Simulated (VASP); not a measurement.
# V (P6_3/mmc) in VASP: single point with PBE

Aim: the single point of V with PBE.

All numbers are computed with VASP 6.6.1; they aren't measurements. Logs are shortened: lines on timing, memory, paths and dates and some standing lists are left out, and cuts for length are marked.

## (1) The cell of the first run

The structure is hexagonal, space group P6_3/mmc (No. 194). Conventional cell: a = 2.613 Å, b = 2.613 Å, c = 4.688 Å, α = 90.00°, β = 90.00°, γ = 120.00°. Within 3.4 Å of V (site symmetry -6m2) lie 12 V at 2.61 to 2.79 Å.

This isn't the form of V at room conditions, which is bcc.

## (2) Single point, PBE, collinear spin, ferromagnetic start

INCAR reads:

```
SYSTEM = V
ALGO = Normal ; EDIFF = 1E-6
ENCUT = 520 ; GGA = PE
ISIF = 2 ; ISMEAR = -5
ISPIN = 2 ; LASPH = .TRUE.
LCHARG = .FALSE. ; LMAXMIX = 4
LORBIT = 11 ; LREAL = .FALSE.
LWAVE = .FALSE. ; MAGMOM = 1.5 1.5
NBANDS = 24 ; NELM = 150
PREC = Accurate ; SIGMA = 0.1
```

KPOINTS reads:

```
k-points
0
G
  18 18 10
  0 0 0
```

POSCAR reads:

```
V
1.0
    2.6125220544      0.0000000000      0.0000000000
   -1.3062610272      2.2625104670      0.0000000000
    0.0000000000      0.0000000000      4.6879038651
V
2
Direct
    0.3333333333      0.6666666667      0.2500000000
    0.6666666667      0.3333333333      0.7500000000
```

Potentials or basis: VASP PAW PBE potentials, release 64 (V_sv).

Command:

```console
cat potpaw_PBE.64/V_sv/POTCAR > POTCAR
mpirun -np 1 vasp_std > vasp.out
```

OUTCAR:

```text
SYSTEM = V
   EDIFF = 1E-6
   ENCUT = 520
   GGA = PE
   ISIF = 2
   ISMEAR = -5
   ISPIN = 2
   LASPH = .TRUE.
   LORBIT = 11
   LREAL = .FALSE.
   NELM = 150
   PREC = Accurate

 ion  position               nearest neighbor table
   1  0.333  0.667  0.250-   2 2.79   2 2.79   2 2.79   2 2.79   2 2.79   2 2.79
   2  0.667  0.333  0.750-   1 2.79   1 2.79   1 2.79   1 2.79   1 2.79   1 2.79

  LATTYP: Found a hexagonal cell.
 ALAT       =     2.6125220544
 C/A-ratio  =     1.7943978146

  Lattice vectors:

 A1 = (   2.6125220544,   0.0000000000,   0.0000000000)
 A2 = (  -1.3062610272,   2.2625104670,   0.0000000000)
 A3 = (   0.0000000000,   0.0000000000,   4.6879038651)

Analysis of symmetry for initial positions (statically):
=====================================================================
 Subroutine PRICEL returns:
 Original cell was already a primitive cell.

 Routine SETGRP: Setting up the symmetry group for a
 hexagonal supercell.

 Subroutine GETGRP returns: Found 24 space group operations
 (whereof 12 operations were pure point group operations)
 out of a pool of 24 trial point group operations.

The static configuration has the point symmetry D_3d.
 The point group associated with its full space group is D_6h.

Analysis of symmetry for dynamics (positions and initial velocities):
=====================================================================
 Subroutine PRICEL returns:
 Original cell was already a primitive cell.

 Routine SETGRP: Setting up the symmetry group for a
 hexagonal supercell.

 Subroutine GETGRP returns: Found 24 space group operations
 (whereof 12 operations were pure point group operations)
 out of a pool of 24 trial point group operations.

The dynamic configuration has the point symmetry D_3d.
 The point group associated with its full space group is D_6h.

Analysis of structural, dynamic, and magnetic symmetry:
=====================================================================
 Subroutine PRICEL returns:
 Original cell was already a primitive cell.

 Routine SETGRP: Setting up the symmetry group for a
 hexagonal supercell.

 Subroutine GETGRP returns: Found 24 space group operations
 (whereof 12 operations were pure point group operations)
 out of a pool of 24 trial point group operations.

The overall configuration has the point symmetry D_3d.
 The point group associated with its full space group is D_6h.

 Subroutine INISYM returns: Found 24 space group operations
 (whereof 12 operations are pure point group operations),
 and found     1 'primitive' translations

----------------------------------------------------------------------------------------

                                     Primitive cell

  volume of cell :      27.7095

  direct lattice vectors                    reciprocal lattice vectors
     2.612522054  0.000000000  0.000000000     0.382771888  0.220993453  0.000000000
    -1.306261027  2.262510467  0.000000000     0.000000000  0.441986906  0.000000000
     0.000000000  0.000000000  4.687903865     0.000000000  0.000000000  0.213314955

  length of vectors
     2.612522054  2.612522054  4.687903865     0.441986906  0.441986906  0.213314955

  position of ions in fractional coordinates (direct lattice)
     0.333333333  0.666666667  0.250000000
     0.666666667  0.333333333  0.750000000

  ion indices of the primitive-cell ions
   primitive index   ion index
                 1           1
                 2           2

----------------------------------------------------------------------------------------

 KPOINTS: k-points

Automatic generation of k-mesh.
 Grid dimensions read from file:
 generate k-points for:   18   18   10

 Generating k-lattice:

  Cartesian coordinates                     Fractional coordinates (reciprocal lattice)
     0.021265105  0.012277414  0.000000000     0.055555556  0.000000000  0.000000000
     0.000000000  0.024554828  0.000000000     0.000000000  0.055555556  0.000000000
     0.000000000  0.000000000  0.021331495     0.000000000  0.000000000  0.100000000

  Length of vectors
     0.024554828  0.024554828  0.021331495

  Shift w.r.t. Gamma in fractional coordinates (k-lattice)
     0.000000000  0.000000000  0.000000000

 TETIRR: Found   3295 inequivalent tetrahedra from    19440

 Subroutine IBZKPT returns following result:
 ===========================================

 Found    222 irreducible k-points:

 Following reciprocal coordinates:
            Coordinates               Weight
  0.000000  0.000000  0.000000      1.000000
  0.055556  0.000000  0.000000      6.000000
  0.111111  0.000000  0.000000      6.000000
  0.166667  0.000000  0.000000      6.000000
  0.222222  0.000000  0.000000      6.000000
  0.277778 -0.000000  0.000000      6.000000
[... 16 lines left out ...]
  0.333333  0.111111  0.000000     12.000000
  0.388889  0.111111  0.000000     12.000000
 [... further k-points ...]
   k-points           NKPTS =    222   k-points in BZ     NKDIM =    222   number of bands    NBANDS=     24
   number of dos      NEDOS =    301   number of ions     NIONS =      2
   total plane-waves  NPLWV =  14400
   dimension x,y,z NGX =    20 NGY =   20 NGZ =   36
   dimension x,y,z NGXF=    40 NGYF=   40 NGZF=   72
   ions per type =               2
   NGX,Y,Z   is equivalent  to a cutoff of  12.73, 12.73, 12.77 a.u.
   NGXF,Y,Z  is equivalent  to a cutoff of  25.45, 25.45, 25.53 a.u.
 SYSTEM =  V
   PREC   = accura    normal or accurate (medium, high low for compatibility)
   ISTART =      0    job   : 0-new  1-cont  2-samecut
   ICHARG =      2    charge: 1-file 2-atom 10-const
   ISPIN  =      2    spin polarized calculation?
   LNONCOLLINEAR =      F non collinear calculations
   LSORBIT =      F    spin-orbit coupling
   LASPH  =      T    aspherical Exc in radial PAW
   ENCUT  =  520.0 eV  38.22 Ry    6.18 a.u.   4.86  4.86  8.72*2*pi/ulx,y,z
   NELM   =    150;   NELMIN=  2; NELMDL= -5     # of ELM steps
   EDIFF  = 0.1E-05   stopping-criterion for ELM
   LREAL  =      F    real-space projection
   EDIFFG = 0.1E-04   stopping-criterion for IOM
   NSW    =      0    number of steps for IOM
   IBRION =     -1    ionic relax: 0-MD 1-quasi-New 2-CG
   NFREE  =      0    steps in history (QN), initial steepest desc. (CG)
   ISIF   =      2    stress and relaxation
   ISYM   =      2    0-nonsym 1-usesym 2-fastsym
   POTIM  = 0.5000    time-step for ionic-motion
   TEBEG  =    0.0;   TEEND  =   0.0 temperature during run
   PSTRESS=    0.0 pullay stress
   NELECT =      26.0000    total number of electrons
   NUPDOWN=      -1.0000    fix difference up-down
   EMIN   =  10.00;   EMAX   =-10.00  energy-range for DOS
   EFERMI =   0.00;   METHOD = LEGACY
   ISMEAR =    -5;   SIGMA  =   0.10  broadening in eV -4-tet -1-fermi 0-gaus
   EFERMI_NEDOS =   21; number of points for ismear=-14 and -15
   IALGO  =     38    algorithm
   IMIX   =      4    mixing-type and parameters
     AMIX     =   0.40;   BMIX     =  1.00
     AMIX_MAG =   1.60;   BMIX_MAG =  1.00
  volume/ion in A,a.u.               =      13.85        93.50
  Fermi-wavevector in a.u.,A,eV,Ry     =   1.602715  3.028691 34.949205  2.568694
  Thomas-Fermi vector in A             =   2.699492
   LORBIT       =     11    0 simple, 1 ext, 2 COOP (PROOUT), +10 PAW based schemes
   GGA     = PE    functional components
   LHFCALC =     F    Hartree Fock is set to
   AEXX    =    0.0000 exact exchange contribution
   IVDW    =     0    specifies the selected vdW correction
   LEPSILON=     F    determine dielectric tensor
   LRPA    =     F    only Hartree local field effects (RPA)
 spin polarized calculation
 Fermi weights with tetrahedron method with Bloechl corrections
  energy-cutoff  :      520.00
  volume of cell :       27.71
 maximum number of plane-waves:       762
 NGX is ok and might be reduce to    20

 number of electron      26.0000013 magnetization       0.0000102

 Free energy of the ion-electron system (eV)
  ---------------------------------------------------
  ext. energy  EPLUGINS =         0.00000000
  ---------------------------------------------------
  free energy    TOTEN  =       -17.47846706 eV

  energy without entropy =      -17.47846706  energy(sigma->0) =      -17.47846706

 E-fermi :   9.7155     XC(G=0): -12.7366

 val. band max:        9.7518269179   @ k =   0.3889   0.1667   0.5000
 cond. band min:       9.6868254045   @ k =   0.2222   0.1667   0.0000
 fundamental gap:     -0.0650015134
 Fermi energy:         9.7155111465

 spin component 1

 k-point     1 :       0.0000    0.0000    0.0000
  band No.  band energies     occupation
      1     -54.3175      1.00000
      2     -54.2050      1.00000
      3     -28.4213      1.00000
      4     -27.7679      1.00000
      5     -27.6632      1.00000
      6     -27.6632      1.00000
[... 16 lines left out ...]
     23      27.7793      0.00000
     24      30.0666      0.00000

 k-point     2 :       0.0556    0.0000    0.0000
  band No.  band energies     occupation
      1     -54.3121      1.00000
      2     -54.2011      1.00000
      3     -28.4129      1.00000
      4     -27.7686      1.00000
      5     -27.6888      1.00000
      6     -27.6701      1.00000
[... 16 lines left out ...]
     23      27.7526      0.00000
     24      29.9736      0.00000

 k-point     3 :       0.1111    0.0000    0.0000
  band No.  band energies     occupation
      1     -54.2964      1.00000
      2     -54.1900      1.00000
      3     -28.3884      1.00000
      4     -27.7708      1.00000
      5     -27.7623      1.00000
      6     -27.7025      1.00000
[... 16 lines left out ...]
     23      28.1332      0.00000
     24      29.5598      0.00000
[... 514 lines left out ...]
 k-point    23 :       0.3333    0.1111    0.0000
  band No.  band energies     occupation
      1     -54.1415      1.00000
      2     -54.0941      1.00000
      3     -28.3856      1.00000
      4     -28.3068      1.00000
      5     -28.1122      1.00000
      6     -27.9060      1.00000
[... 16 lines left out ...]
     23      23.5728      0.00000
     24      24.1209      0.00000

 k-point    24 :       0.3889    0.1111    0.0000
  band No.  band energies     occupation
      1     -54.1231      1.00000
      2     -54.0867      1.00000
      3     -28.4499      1.00000
      4     -28.3617      1.00000
      5     -28.0694      1.00000
      6     -27.9304      1.00000
[... 16 lines left out ...]
     23      23.0836      0.00000
     24      23.1297      0.00000

 [... further k-points ...]

 spin component 2

 k-point     1 :       0.0000    0.0000    0.0000
  band No.  band energies     occupation
      1     -54.3175      1.00000
      2     -54.2050      1.00000
      3     -28.4213      1.00000
      4     -27.7680      1.00000
      5     -27.6632      1.00000
      6     -27.6632      1.00000
[... 16 lines left out ...]
     23      27.7793      0.00000
     24      30.0666      0.00000

 k-point     2 :       0.0556    0.0000    0.0000
  band No.  band energies     occupation
      1     -54.3121      1.00000
      2     -54.2011      1.00000
      3     -28.4129      1.00000
      4     -27.7686      1.00000
      5     -27.6888      1.00000
      6     -27.6701      1.00000
[... 16 lines left out ...]
     23      27.7526      0.00000
     24      29.9736      0.00000

 k-point     3 :       0.1111    0.0000    0.0000
  band No.  band energies     occupation
      1     -54.2964      1.00000
      2     -54.1900      1.00000
      3     -28.3885      1.00000
      4     -27.7708      1.00000
      5     -27.7623      1.00000
      6     -27.7025      1.00000
[... 16 lines left out ...]
     23      28.1332      0.00000
     24      29.5598      0.00000
[... 514 lines left out ...]
 k-point    23 :       0.3333    0.1111    0.0000
  band No.  band energies     occupation
      1     -54.1415      1.00000
      2     -54.0941      1.00000
      3     -28.3856      1.00000
      4     -28.3068      1.00000
      5     -28.1122      1.00000
      6     -27.9060      1.00000
[... 16 lines left out ...]
     23      23.5728      0.00000
     24      24.1209      0.00000

 k-point    24 :       0.3889    0.1111    0.0000
  band No.  band energies     occupation
      1     -54.1231      1.00000
      2     -54.0867      1.00000
      3     -28.4499      1.00000
      4     -28.3617      1.00000
      5     -28.0694      1.00000
      6     -27.9304      1.00000
[... 16 lines left out ...]
     23      23.0837      0.00000
     24      23.1296      0.00000

 [... further k-points ...]

------------------------ aborting loop because EDIFF is reached ----------------------------------------

  FORCE on cell =-STRESS in cart. coord.  units (eV):
  Direction    XX          YY          ZZ          XY          YZ          ZX
  --------------------------------------------------------------------------------------
  -------------------------------------------------------------------------------------
  Total       -0.0210791     -0.0210791      0.0070487      0.0000000      0.0000000      0.0000000
  in kB       -1.2188055     -1.2188055      0.4075604      0.0000000      0.0000000      0.0000000
  external PRESSURE =      -0.6766835 kB  Pullay stress =       0.0000000 kB

 VOLUME and BASIS-vectors are now :
 -----------------------------------------------------------------------------
  energy-cutoff  :      520.00
  volume of cell :       27.71
      direct lattice vectors                 reciprocal lattice vectors
     2.612522054  0.000000000  0.000000000     0.382771888  0.220993453  0.000000000
    -1.306261027  2.262510467  0.000000000     0.000000000  0.441986906  0.000000000
     0.000000000  0.000000000  4.687903865     0.000000000  0.000000000  0.213314955

 POSITION                                       TOTAL-FORCE (eV/Angst)
 -----------------------------------------------------------------------------------
     -0.00000      1.50834      1.17198         0.000000      0.000000      0.000000
      1.30626      0.75417      3.51593        -0.000000     -0.000000      0.000000
 -----------------------------------------------------------------------------------
    total drift:                               -0.000000      0.000000     -0.000000

  FREE ENERGIE OF THE ION-ELECTRON SYSTEM (eV)
  ---------------------------------------------------
  free  energy   TOTEN  =       -17.4784670557 eV

  energy  without entropy=      -17.4784670557  energy(sigma->0) =      -17.47846706

 total charge

# of ion       s       p       d       tot
------------------------------------------
    1        2.343   6.211   3.071  11.625
    2        2.343   6.211   3.071  11.625
--------------------------------------------------
tot          4.686  12.421   6.143  23.250

 magnetization (x)

# of ion       s       p       d       tot
------------------------------------------
    1        0.000   0.000   0.000   0.000
    2        0.000   0.000   0.000   0.000
--------------------------------------------------
tot          0.000   0.000   0.000   0.000
```

It took 1.8 min on 1 thread of Intel Xeon 6975P-C (Granite Rapids), shared host; peak memory 0.32 GiB.

What came out:

```yaml
Free_energy: -17.4785 eV
Pressure: -0.1 GPa
Band_gap_on_the_k_mesh: zero (filled and empty bands overlap)
Net_moment: 0.00 μB per cell
Valence_electrons_inside_the_program's_atomic_spheres: V 11.62
```

Levels at points of the mesh, in eV from the Fermi level:
Spin up:
```csv
k point,band 9,band 10,band 11,band 12,band 13,band 14,band 15,band 16,band 17,band 18
"(0.00, 0.00, 0.00)",-6.86,-3.43,-0.52,-0.15,0.31,0.31,0.64,0.64,1.78,1.78
"(0.50, 0.00, 0.00)",-2.93,-2.85,-2.70,-0.32,-0.24,0.32,0.56,2.97,3.46,3.57
"(0.00, 0.00, 0.50)",-5.07,-5.07,-0.98,-0.98,0.35,0.35,0.35,0.35,2.48,2.48
"(0.50, 0.00, 0.50)",-3.25,-3.25,-1.78,-1.78,1.60,1.60,1.62,1.62,3.52,3.52
```
Spin down:
| k point | band 10 | band 11 | band 12 | band 13 | band 14 | band 15 | band 16 | band 17 |
| --- | --- | --- | --- | --- | --- | --- | --- | --- |
| (0.00, 0.00, 0.00) | -3.43 | -0.52 | -0.15 | 0.31 | 0.31 | 0.64 | 0.64 | 1.78 |
| (0.50, 0.00, 0.00) | -2.85 | -2.70 | -0.32 | -0.24 | 0.32 | 0.56 | 2.97 | 3.46 |
| (0.00, 0.00, 0.50) | -5.07 | -0.98 | -0.98 | 0.35 | 0.35 | 0.35 | 0.35 | 2.48 |
| (0.50, 0.00, 0.50) | -3.25 | -1.78 | -1.78 | 1.60 | 1.60 | 1.62 | 1.62 | 3.52 |

Caveat: the moments typed at the start vanished in this run; tetrahedron occupations give inexact forces and stress in metals.
